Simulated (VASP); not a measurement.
# HfO2 (Fm-3m) in VASP: further runs

The runs below take HfO2 through relaxation of cell and atoms, with PBEsol.

All numbers are computed with VASP 6.6.1; they aren't measurements. Logs are shortened: lines on timing, memory, paths and dates and some standing lists are left out, and cuts for length are marked.

### 1 The cell of the first run

Symmetry: Fm-3m, No. 225, cubic system. Conventional cell: a = 4.996 Å, b = 4.996 Å, c = 4.996 Å, α = 90.00°, β = 90.00°, γ = 90.00°. Hf (site symmetry m-3m) has 8 O at 2.16 Å within 2.9 Å. O (site symmetry -43m) has 4 Hf at 2.16 Å and 6 O at 2.50 Å within 2.9 Å.

### 2 Relaxation of cell and atoms, PBEsol, target pressure 15 GPa, at which the enthalpy is minimised

The input, INCAR:

```
SYSTEM = HfO2
PREC = Accurate ; ENCUT = 600
EDIFF = 1E-7 ; ISMEAR = 0
SIGMA = 0.01 ; LREAL = .FALSE.
LASPH = .TRUE. ; NELM = 120
ALGO = Normal ; ISIF = 3
LWAVE = .FALSE. ; LCHARG = .FALSE.
GGA = PS ; IBRION = 2
NSW = 80 ; EDIFFG = -0.001
PSTRESS = 150.0 ; GGA_COMPAT = .FALSE.
NELMIN = 4
```

The input, KPOINTS:

```
Automatic mesh
0
G
  8 8 8
  0 0 0
```

The input, POSCAR:

```
HfO2
1.0
    0.0000000000      2.4980876381      2.4980876381
    2.4980876381      0.0000000000      2.4980876381
    2.4980876381      2.4980876381      0.0000000000
Hf O
1 2
Direct
    0.0000000000      0.0000000000      0.0000000000
    0.2500000000      0.2500000000      0.2500000000
    0.7500000000      0.7500000000      0.7500000000
```

Potentials or basis: VASP PAW PBE potentials, release 64 (Hf_pv, O).

Run with:

```sh
> cat potpaw_PBE.64/Hf_pv/POTCAR potpaw_PBE.64/O/POTCAR > POTCAR
> mpirun -np 1 vasp_std > vasp.out
```

OUTCAR:

```text
SYSTEM = HfO2
   PREC = Accurate
   ENCUT = 600
   EDIFF = 1E-7
   ISMEAR = 0
   LREAL = .FALSE.
   LASPH = .TRUE.
   NELM = 120
   ISIF = 3
   GGA = PS
   IBRION = 2
   NSW = 80
   EDIFFG = -0.001
   PSTRESS = 150.0
   NELMIN = 4

 ion  position               nearest neighbor table
   1  0.000  0.000  0.000-   2 2.16   3 2.16   3 2.16   3 2.16   3 2.16   2 2.16   2 2.16   2 2.16

   2  0.250  0.250  0.250-   1 2.16   1 2.16   1 2.16   1 2.16
   3  0.750  0.750  0.750-   1 2.16   1 2.16   1 2.16   1 2.16

  LATTYP: Found a face centered cubic cell.
 ALAT       =     4.9961752762

  Lattice vectors:

 A1 = (   0.0000000000,   2.4980876381,   2.4980876381)
 A2 = (   2.4980876381,   0.0000000000,   2.4980876381)
 A3 = (   2.4980876381,   2.4980876381,   0.0000000000)

Analysis of symmetry for initial positions (statically):
=====================================================================
 Subroutine PRICEL returns:
 Original cell was already a primitive cell.

 Routine SETGRP: Setting up the symmetry group for a
 face centered cubic supercell.

 Subroutine GETGRP returns: Found 48 space group operations
 (whereof 48 operations were pure point group operations)
 out of a pool of 48 trial point group operations.

The static configuration has the point symmetry O_h .

Analysis of symmetry for dynamics (positions and initial velocities):
=====================================================================
 Subroutine PRICEL returns:
 Original cell was already a primitive cell.

 Routine SETGRP: Setting up the symmetry group for a
 face centered cubic supercell.

 Subroutine GETGRP returns: Found 48 space group operations
 (whereof 48 operations were pure point group operations)
 out of a pool of 48 trial point group operations.

The dynamic configuration has the point symmetry O_h .

 Subroutine INISYM returns: Found 48 space group operations
 (whereof 48 operations are pure point group operations),
 and found     1 'primitive' translations

----------------------------------------------------------------------------------------

                                     Primitive cell

  volume of cell :      31.1783

  direct lattice vectors                    reciprocal lattice vectors
     0.000000000  2.498087638  2.498087638    -0.200153106  0.200153106  0.200153106
     2.498087638  0.000000000  2.498087638     0.200153106 -0.200153106  0.200153106
     2.498087638  2.498087638  0.000000000     0.200153106  0.200153106 -0.200153106

  length of vectors
     3.532829418  3.532829418  3.532829418     0.346675349  0.346675349  0.346675349

  position of ions in fractional coordinates (direct lattice)
     0.000000000  0.000000000  0.000000000
     0.250000000  0.250000000  0.250000000
     0.750000000  0.750000000  0.750000000

  ion indices of the primitive-cell ions
   primitive index   ion index
                 1           1
                 2           2
                 3           3

----------------------------------------------------------------------------------------

 KPOINTS: Automatic mesh

Automatic generation of k-mesh.
 Grid dimensions read from file:
 generate k-points for:    8    8    8

 Generating k-lattice:

  Cartesian coordinates                     Fractional coordinates (reciprocal lattice)
    -0.025019138  0.025019138  0.025019138     0.125000000  0.000000000  0.000000000
     0.025019138 -0.025019138  0.025019138     0.000000000  0.125000000  0.000000000
     0.025019138  0.025019138 -0.025019138     0.000000000  0.000000000  0.125000000

  Length of vectors
     0.043334419  0.043334419  0.043334419

  Shift w.r.t. Gamma in fractional coordinates (k-lattice)
     0.000000000  0.000000000  0.000000000

 Subroutine IBZKPT returns following result:
 ===========================================

 Found     29 irreducible k-points:

 Following reciprocal coordinates:
            Coordinates               Weight
  0.000000  0.000000  0.000000      1.000000
  0.125000  0.000000  0.000000      8.000000
  0.250000  0.000000  0.000000      8.000000
  0.375000  0.000000  0.000000      8.000000
  0.500000  0.000000  0.000000      4.000000
  0.125000  0.125000  0.000000      6.000000
[... 16 lines left out ...]
  0.500000  0.250000  0.125000     48.000000
 -0.375000  0.250000  0.125000     24.000000
 [... further k-points ...]
   k-points           NKPTS =     29   k-points in BZ     NKDIM =     29   number of bands    NBANDS=     15
   number of dos      NEDOS =    301   number of ions     NIONS =      3
   total plane-waves  NPLWV =  21952
   dimension x,y,z NGX =    28 NGY =   28 NGZ =   28
   dimension x,y,z NGXF=    56 NGYF=   56 NGZF=   56
   ions per type =               1   2
   NGX,Y,Z   is equivalent  to a cutoff of  13.18, 13.18, 13.18 a.u.
   NGXF,Y,Z  is equivalent  to a cutoff of  26.35, 26.35, 26.35 a.u.
 SYSTEM =  HfO2
   PREC   = accura    normal or accurate (medium, high low for compatibility)
   ISTART =      0    job   : 0-new  1-cont  2-samecut
   ICHARG =      2    charge: 1-file 2-atom 10-const
   ISPIN  =      1    spin polarized calculation?
   LNONCOLLINEAR =      F non collinear calculations
   LSORBIT =      F    spin-orbit coupling
   LASPH  =      T    aspherical Exc in radial PAW
   ENCUT  =  600.0 eV  44.10 Ry    6.64 a.u.   7.06  7.06  7.06*2*pi/ulx,y,z
   NELM   =    120;   NELMIN=  4; NELMDL= -5     # of ELM steps
   EDIFF  = 0.1E-06   stopping-criterion for ELM
   LREAL  =      F    real-space projection
   EDIFFG = -.1E-02   stopping-criterion for IOM
   NSW    =     80    number of steps for IOM
   IBRION =      2    ionic relax: 0-MD 1-quasi-New 2-CG
   NFREE  =      1    steps in history (QN), initial steepest desc. (CG)
   ISIF   =      3    stress and relaxation
   ISYM   =      2    0-nonsym 1-usesym 2-fastsym
   POTIM  = 0.5000    time-step for ionic-motion
   TEBEG  =    0.0;   TEEND  =   0.0 temperature during run
   PSTRESS=  150.0 pullay stress
   NELECT =      22.0000    total number of electrons
   NUPDOWN=      -1.0000    fix difference up-down
   EMIN   =  10.00;   EMAX   =-10.00  energy-range for DOS
   EFERMI =   0.00;   METHOD = LEGACY
   ISMEAR =     0;   SIGMA  =   0.01  broadening in eV -4-tet -1-fermi 0-gaus
   EFERMI_NEDOS =   21; number of points for ismear=-14 and -15
   IALGO  =     38    algorithm
   IMIX   =      4    mixing-type and parameters
     AMIX     =   0.40;   BMIX     =  1.00
     AMIX_MAG =   1.60;   BMIX_MAG =  1.00
  volume/ion in A,a.u.               =      10.39        70.13
  Fermi-wavevector in a.u.,A,eV,Ry     =   1.457465  2.754209 28.901543  2.124203
  Thomas-Fermi vector in A             =   2.574263
   LORBIT       =      0    0 simple, 1 ext, 2 COOP (PROOUT), +10 PAW based schemes
   GGA     = PS    functional components
   LHFCALC =     F    Hartree Fock is set to
   AEXX    =    0.0000 exact exchange contribution
   IVDW    =     0    specifies the selected vdW correction
   LEPSILON=     F    determine dielectric tensor
   LRPA    =     F    only Hartree local field effects (RPA)
 conjugate gradient relaxation of ions
 non-spin polarized calculation
 Gauss-broadening in eV      SIGMA  =   0.01
  energy-cutoff  :      600.00
  volume of cell :       31.18
 maximum number of plane-waves:      1056
   NGX = 15   NGY = 15   NGZ = 15

--------------------------------------- Ionic step        1  -------------------------------------------

 number of electron      22.0000001 magnetization

 Free energy of the ion-electron system (eV)
  ---------------------------------------------------
  ext. energy  EPLUGINS =         0.00000000
  ---------------------------------------------------
  free energy    TOTEN  =       -31.63574565 eV

  energy without entropy =      -31.63574565  energy(sigma->0) =      -31.63574565

------------------------ aborting loop because EDIFF is reached ----------------------------------------

  FORCE on cell =-STRESS in cart. coord.  units (eV):
  Direction    XX          YY          ZZ          XY          YZ          ZX
  --------------------------------------------------------------------------------------
  -------------------------------------------------------------------------------------
  Total        0.7410770      0.7410770      0.7410770      0.0000000      0.0000000     -0.0000000
  in kB       38.0821016     38.0821016     38.0821016      0.0000000      0.0000000     -0.0000000
  external PRESSURE =    -111.9178984 kB  Pullay stress =     150.0000000 kB
[... 219 lines left out ...]
  enthalpy is  TOTEN    =       -28.7564696390 eV   P V=        2.8186954489

--------------------------------------- Ionic step        7  -------------------------------------------

 number of electron      22.0000010 magnetization

 Free energy of the ion-electron system (eV)
  ---------------------------------------------------
  ext. energy  EPLUGINS =         0.00000000
  ---------------------------------------------------
  free energy    TOTEN  =       -31.57214823 eV

  energy without entropy =      -31.57214823  energy(sigma->0) =      -31.57214823

 E-fermi :   4.8969     XC(G=0): -12.5380

 val. band max:        4.8383706218   @ k =   0.5000   0.5000   0.0000
 cond. band min:       8.7158565486   @ k =   0.5000   0.5000   0.0000
 fundamental gap:      3.8774859269
 Fermi energy:         4.8968782999

 k-point     1 :       0.0000    0.0000    0.0000
  band No.  band energies     occupation
      1     -24.4316      2.00000
      2     -24.4316      2.00000
      3     -24.4316      2.00000
      4     -14.3691      2.00000
      5     -10.8488      2.00000
      6      -1.0805      2.00000
      7      -1.0805      2.00000
      8      -1.0805      2.00000
      9       4.1819      2.00000
     10       4.1819      2.00000
     11       4.1819      2.00000
     12       8.7928      0.00000
     13       8.7928      0.00000
     14      11.1243      0.00000
     15      16.3007      0.00000
[... 397 lines left out ...]
 k-point    24 :      -0.3750    0.2500    0.1250
  band No.  band energies     occupation
      1     -24.9824      2.00000
      2     -24.6895      2.00000
      3     -24.5443      2.00000
      4     -12.5161      2.00000
      5     -11.7719      2.00000
      6      -0.4693      2.00000
      7      -0.0018      2.00000
      8       0.9631      2.00000
      9       2.4574      2.00000
     10       3.3543      2.00000
     11       3.5195      2.00000
     12       9.6197      0.00000
     13      10.1189      0.00000
     14      12.5552      0.00000
     15      13.6122      0.00000

 [... further k-points ...]

------------------------ aborting loop because EDIFF is reached ----------------------------------------

  FORCE on cell =-STRESS in cart. coord.  units (eV):
  Direction    XX          YY          ZZ          XY          YZ          ZX
  --------------------------------------------------------------------------------------
  -------------------------------------------------------------------------------------
  Total        2.8163890      2.8163890      2.8163890     -0.0000000      0.0000000     -0.0000000
  in kB      150.0397882    150.0397882    150.0397882     -0.0000000      0.0000000     -0.0000000
  external PRESSURE =       0.0397882 kB  Pullay stress =     150.0000000 kB
[... 18 lines left out ...]
  FREE ENERGIE OF THE ION-ELECTRON SYSTEM (eV)
  ---------------------------------------------------
  free  energy   TOTEN  =       -31.5721482318 eV

  energy  without entropy=      -31.5721482318  energy(sigma->0) =      -31.57214823

  enthalpy is  TOTEN    =       -28.7565060975 eV   P V=        2.8156421344

 reached required accuracy - stopping structural energy minimisation
```

It took 2.2 min on 1 thread of Intel Xeon 8259CL, shared host; peak memory 0.18 GiB.

Results:

* Free energy: -31.5721 eV
* Relaxed volume: 10.02 Å³/atom
* Relaxed cell: a = 3.491 Å, b = 3.491 Å, c = 3.491 Å, α = 60.00°, β = 60.00°, γ = 60.00°
* Space group after relaxing (to 0.1 Å): Fm-3m (No. 225)
* Energy change on relaxing (the run minimises the enthalpy): +21.2 meV/atom
* Ionic steps: 7
* Pressure after relaxing: 15.0 GPa
* Band gap on the k mesh: 3.88 eV

The path:
```csv
step,energy change (eV),largest force (eV/Å),pressure (GPa),volume (Å³)
1,0.0000,0.0000,3.81,31.18
2,0.4221,0.0000,42.42,28.02
3,0.0612,0.0000,14.72,30.10
4,0.0634,0.0000,14.98,30.08
5,0.0654,0.0000,15.22,30.06
6,0.0606,0.0000,14.65,30.11
7,0.0636,0.0000,15.00,30.07
```

Final structure:
```
Hf O
1.0
     0.00000    2.46825    2.46825
     2.46825    0.00000    2.46825
     2.46825    2.46825    0.00000
Hf O
1 2
Direct
  0.00000 0.00000 0.00000
  0.25000 0.25000 0.25000
  0.75000 0.75000 0.75000
```

Caveat: the cell is relaxed towards a set pressure, so the run minimises the enthalpy, not the energy; the PAW data sets were made with another functional, which shifts forces and pressure a little; spin-orbit coupling is left out, which moves the levels of the heavy elements. A k mesh can miss the band edges.

### 3 Relaxation of cell and atoms, PBEsol, target pressure 8 GPa, at which the enthalpy is minimised

This run uses another cell than the first one, of 10.57 Å³/atom.

Changes to INCAR since step 2:

```diff
@@ -9,3 +9,3 @@
 NSW = 80 ; EDIFFG = -0.001
-PSTRESS = 150.0 ; GGA_COMPAT = .FALSE.
+PSTRESS = 80.0 ; GGA_COMPAT = .FALSE.
 NELMIN = 4
```

KPOINTS is that of step 2.

The input, POSCAR:

```
HfO2
1.0
    0.0000000000      2.5125949983      2.5125949983
    2.5125949983      0.0000000000      2.5125949983
    2.5125949983      2.5125949983      0.0000000000
Hf O
1 2
Direct
    0.0000000000      0.0000000000      0.0000000000
    0.2500000000      0.2500000000      0.2500000000
    0.7500000000      0.7500000000      0.7500000000
```

Potentials or basis: VASP PAW PBE potentials, release 64 (Hf_pv, O).

Run with:

```sh
> cat potpaw_PBE.64/Hf_pv/POTCAR potpaw_PBE.64/O/POTCAR > POTCAR
> mpirun -np 1 vasp_std > vasp.out
```

Run time: 2.1 min. Hardware: 1 thread of Intel Xeon 8259CL, shared host; peak memory 0.18 GiB.

The run converged. Its results:

```yaml
Free_energy: -31.6211 eV
Relaxed_volume: 10.25 Å³/atom
Relaxed_cell: a = 3.516 Å, b = 3.516 Å, c = 3.516 Å, α = 60.00°, β = 60.00°, γ = 60.00°
Space_group_after_relaxing_to_0.1_Å: Fm-3m (No. 225)
Energy_change_on_relaxing_the_run_minimises_the_enthalpy: +6.9 meV/atom
Ionic_steps: 6
Pressure_after_relaxing: 8.0 GPa
Band_gap_on_the_k_mesh: 3.82 eV
```

Step by step:
| step | energy change (eV) | largest force (eV/Å) | pressure (GPa) | volume (Å³) |
| --- | --- | --- | --- | --- |
| 1 | 0.0000 | 0.0000 | -1.03 | 31.72 |
| 2 | 0.1998 | 0.0000 | 27.22 | 29.07 |
| 3 | 0.0199 | 0.0000 | 7.84 | 30.76 |
| 4 | 0.0208 | 0.0000 | 8.03 | 30.74 |
| 5 | 0.0204 | 0.0000 | 7.96 | 30.74 |
| 6 | 0.0207 | 0.0000 | 8.00 | 30.74 |

Final structure:
```
Hf O
1.0
     0.00000    2.48629    2.48629
     2.48629    0.00000    2.48629
     2.48629    2.48629    0.00000
Hf O
1 2
Cartesian
  2.4863 0.0000 2.4863
  1.2431 1.2431 1.2431
  3.7294 3.7294 3.7294
```

Levels at points of the mesh, in eV from the valence-band top:
| k point | band 7 | band 8 | band 9 | band 10 | band 11 | band 12 | band 13 | band 14 | band 15 |
| --- | --- | --- | --- | --- | --- | --- | --- | --- | --- |
| (0.00, 0.00, 0.00) | -5.77 | -5.77 | -0.65 | -0.65 | -0.65 | 3.91 | 3.91 | 6.11 | 11.17 |
| (0.50, 0.00, 0.00) | -4.68 | -3.17 | -2.91 | -1.92 | -1.92 | 4.73 | 4.73 | 7.52 | 9.03 |
| (0.50, 0.50, 0.00) | -3.63 | -3.63 | -1.65 | -1.65 | 0.00 | 3.82 | 5.74 | 7.14 | 8.66 |

Caveat: the cell is relaxed towards a set pressure, so the run minimises the enthalpy, not the energy; the PAW data sets were made with another functional, which shifts forces and pressure a little; spin-orbit coupling is left out, which moves the levels of the heavy elements. A k mesh can miss the band edges.
